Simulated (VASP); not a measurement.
Input of a VASP 6.6.1 run:

File INCAR:

```
  PREC = Accurate
  ENCUT = 520
  EDIFF = 1E-6
  ISMEAR = 0
  SIGMA = 0.1
  LREAL = False
  LASPH = True
  NELM = 100
  ALGO = Normal
  ISIF = 2
  LWAVE = False
  LCHARG = False
  GGA = PE
  NBANDS = 31
```

The input KPOINTS:

```
regular mesh
0
Gamma
  4 4 4
```

Contents of POSCAR:

```
PtSe2
1.0
    5.4250687700      0.0000000000      0.0000000000
    0.0000000000      7.4789105600      0.0000000000
    0.0000000000      0.0000000000      3.7899142500
Pt Se
2 4
Direct
    0.0000000000      0.0000000000      0.4200158700
    0.5000000000      0.5000000000      0.4200158700
    0.3130510100      0.7044885000      0.6579793000
    0.6869489900      0.2955115000      0.6579793000
    0.1869489900      0.2044885000      0.6579793000
    0.8130510100      0.7955115000      0.6579793000
```

Potentials or basis: VASP PAW PBE potentials, release 64 (Pt, Se).

The run is started by

```console
$ cat potpaw_PBE.64/Pt/POTCAR potpaw_PBE.64/Se/POTCAR > POTCAR
$ mpirun -np 1 vasp_std > vasp.out
```

Question: Predict the largest force.

Answer: 8.220 eV/Å.

Question: Predict the pressure.

Answer: 24.0 GPa.

Forces in eV/Å, atoms in the order of the input:
```
Pt   0.000  0.000 -7.398
Pt   0.000  0.000 -7.398
Se  -4.012  6.147  3.699
Se   4.012 -6.147  3.699
Se   4.012  6.147  3.699
Se  -4.012 -6.147  3.699
```

Caveat: the k points lie up to 0.41 Å⁻¹ apart; forces of over 1 eV/Å act on the atoms, so gaps and moduli don't describe the material at rest.

The PBE single point behind this (6 atoms in its input) took 63 s of wall time on one MPI rank of Intel Xeon 6975P-C (Granite Rapids). The host was shared with other jobs, which can slow a run.
